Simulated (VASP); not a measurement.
## CaSe: single point with PBE

CaSe:

```xyz
16
Lattice="7.2696 0.0000 0.0000 0.0000 7.2696 0.0000 0.0000 0.0000 7.2696" Properties=species:S:1:pos:R:3 pbc="T T T"
Ca   -0.0798    0.0144    0.0425
Ca    0.0184   -0.0227    3.6111
Ca   -0.0004    3.6011    0.0655
Ca    0.0343    3.5094    3.6253
Ca    3.5711   -0.0041   -0.0924
Ca    3.6627    0.0143    3.5863
Ca    3.6355    3.6691    0.0227
Ca    3.6217    3.6323    3.6522
Se    1.8331    1.7973    1.8379
Se    1.8083    1.8092    5.4434
Se    1.8255    5.5168    1.8290
Se    1.8340    5.5055    5.4544
Se    5.4360    1.8369    1.8221
Se    5.4001    1.8454    5.5412
Se    5.4586    5.3904    1.7678
Se    5.5211    5.4403    5.3956
```

```
Program                : VASP 6.6.1
Task                   : single point
Functional             : PBE
Potentials or basis    : VASP PAW PBE potentials, release 64 (Ca_sv, Se)
Cutoff                 : 520 eV
k mesh                 : 2 × 2 × 2
Occupations            : fermi-dirac, width 0.02 eV
Spin                   : no spin polarisation
Dipole correction      : no
Further INCAR settings : LREAL = Auto; ALGO = Normal; EDIFF = 1e-07; NBANDS = 78
```

The pressure is 1.3 GPa. The largest force is 0.404 eV/Å and the band gap on the k mesh is 0.76 eV.

Forces on the atoms (eV/Å):
```
Ca   0.032 -0.160 -0.187
Ca   0.017 -0.247  0.189
Ca   0.029  0.181 -0.224
Ca  -0.126  0.307  0.195
Ca   0.012 -0.017  0.054
Ca   0.014 -0.113  0.015
Ca  -0.013  0.020 -0.080
Ca   0.091  0.140  0.091
Se  -0.016  0.202 -0.165
Se  -0.185  0.115 -0.074
Se  -0.065 -0.164  0.063
Se   0.154 -0.207  0.103
Se   0.134 -0.222  0.309
Se   0.005 -0.051 -0.055
Se  -0.075  0.118 -0.075
Se  -0.006  0.099 -0.159
```

Stress tensor (GPa, compression positive):
```
1.23 0.03 0.00
0.03 1.27 0.01
0.00 0.01 1.36
```

Levels at points of the mesh, in eV from the valence-band top:
| k point | band 62 | band 63 | band 64 | band 65 | band 66 | band 67 |
| --- | --- | --- | --- | --- | --- | --- |
| (0.00, 0.00, 0.00) | -0.03 | -0.02 | 0.00 | 0.76 | 0.78 | 0.79 |
| (0.50, 0.00, 0.00) | -0.62 | -0.60 | -0.59 | 1.46 | 1.47 | 1.76 |
| (0.00, 0.50, 0.00) | -0.68 | -0.55 | -0.54 | 1.44 | 1.50 | 1.76 |
| (0.00, 0.00, 0.50) | -0.66 | -0.57 | -0.55 | 1.44 | 1.49 | 1.76 |
| (0.50, 0.50, 0.00) | -0.83 | -0.72 | -0.69 | 1.98 | 2.00 | 2.02 |
| (0.00, 0.50, 0.50) | -0.81 | -0.79 | -0.66 | 1.98 | 2.00 | 2.01 |
| (0.50, 0.00, 0.50) | -0.83 | -0.74 | -0.73 | 1.98 | 1.99 | 2.02 |
| (0.50, 0.50, 0.50) | -2.54 | -2.51 | -2.48 | 2.65 | 2.68 | 2.72 |

Wall time 8.6 min on 1 thread of Intel(R) Xeon(R) Platinum 8488C (Sapphire Rapids) (shared host), peak memory 0.46 GiB.

Caveat: the k points lie up to 0.43 Å⁻¹ apart; the atoms stand as in a frame of molecular dynamics; the structure was generated, so it needn't be the stable form of CaSe; semilocal functionals underestimate gaps, and a narrow one can read as zero.
